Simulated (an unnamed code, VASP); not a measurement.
## One calculation of PbS, two programs

Contents of INCAR:

```
ALGO = Normal
EDIFF = 1E-6
ENCUT = 520
GGA = CA
GGA_COMPAT = F
ISIF = 2
ISMEAR = -1
KPAR = 4
LASPH = T
LCHARG = T
LNONCOLLINEAR = T
LORBIT = 11
LORBMOM = T
LREAL = F
LSORBIT = T
LVHAR = T
LWAVE = F
MAGMOM = 0 0 0 0 0 0 0 0 0 0 0 0
NBANDS = 54
NELM = 150
PREC = Accurate
SIGMA = 0.05
```

File KPOINTS:

```
k-points
0
Gamma
  7 7 6
```

File POSCAR:

```
PbS
1.0
    2.0799526950     -5.9912968650      0.0000000000
    2.0799526950      5.9912968650      0.0000000000
    0.0000000000      0.0000000000      4.2793209400
Pb S
2 2
Direct
    0.1305633500      0.8694366500      0.2500000000
    0.8694366500      0.1305633500      0.7500000000
    0.3547970900      0.6452029100      0.2500000000
    0.6452029100      0.3547970900      0.7500000000
```

File input.yaml:

```yaml
crystal:
  lattice:
    - [2.079952695, -5.991296865, 0.0]
    - [2.079952695, 5.991296865, 0.0]
    - [0.0, 0.0, 4.27932094]
  atoms:
    - { symbol: Pb, position: [0.13056335, 0.86943665, 0.25] }
    - { symbol: Pb, position: [0.86943665, 0.13056335, 0.75] }
    - { symbol: S, position: [0.35479709, 0.64520291, 0.25] }
    - { symbol: S, position: [0.64520291, 0.35479709, 0.75] }
hamiltonian:
  xc: lda
  pseudopotentials: { kind: paw_fr }
magnetization:
  noncollinear: true
  spin_orbit: true
kpoints:
  mp_grid: { grid: [7, 7, 6] }
  band_path:
    path:
      - [[0.0, 0.0, 0.0], [0.2801304242, 0.2801304242, 0.0], [0.0, 0.5, 0.0], [0.0, 0.5, 0.5], [0.2801304242, 0.2801304242, 0.5], [0.0, 0.0, 0.5], [0.0, 0.0, 0.0], [-0.5, 0.5, 0.0], [-0.2801304242, 0.7198695758, 0.0], [-0.2801304242, 0.7198695758, 0.5], [-0.5, 0.5, 0.5], [-0.5, 0.5, 0.0]]
      - [[0.0, 0.0, 0.5], [-0.5, 0.5, 0.5]]
    npoints: 14
scf:
  occupations: { method: fermi_dirac, width: 0.05 }
  n_extra_bands: 10
output:
  forces: true
  stress: true
  eigenvalues: true
  fatbands: true
```

Alike in both runs: functional LDA; k mesh 7 × 7 × 6; occupations fermi-dirac, width 0.05 eV; non-collinear spin, spin-orbit coupling.

|  | VASP | unnamed code |
| --- | --- | --- |
| version | VASP 6.6.1 | unnamed code |
| potentials or method | VASP PAW LDA potentials, release 64 (Pb_d, S) | unnamed-code PAW |
| plane-wave cutoff (eV) | 520 | 420 |
| valence electrons in the cell | 40 | 40 |
| task | single point | band structure |

```csv
,VASP,unnamed code,unnamed code less VASP
pressure (GPa),-3.6,-3.7,-0.11
"traceless stress, the component that is largest in VASP (GPa)",-0.26,-0.24,+0.021
rms of the force components (eV/Å),0.070,0.087,+0.0168
```

LDA's correlation is that of Perdew and Zunger in VASP and of Perdew and Wang (1992) in the unnamed code. Atom by atom the forces differ by 0.017 eV/Å (rms over components).

Noted on the unnamed code's run: the k mesh misses the band edges, so the gap on the mesh is wider than the one along the path.

Time and hardware:

- unnamed code: 106 s of wall time on 2 threads of an AMD EPYC 7B13 (Zen 3), started by `dft run input.yaml --threads 2 --pin off --max-ram 5120MiB --backend cpu --events-out ev --progress --plain --runs-dir out`.

Each run was timed once on a host shared with other jobs, which can slow it. A time includes anything else that the run computed. The unnamed code was a development build.
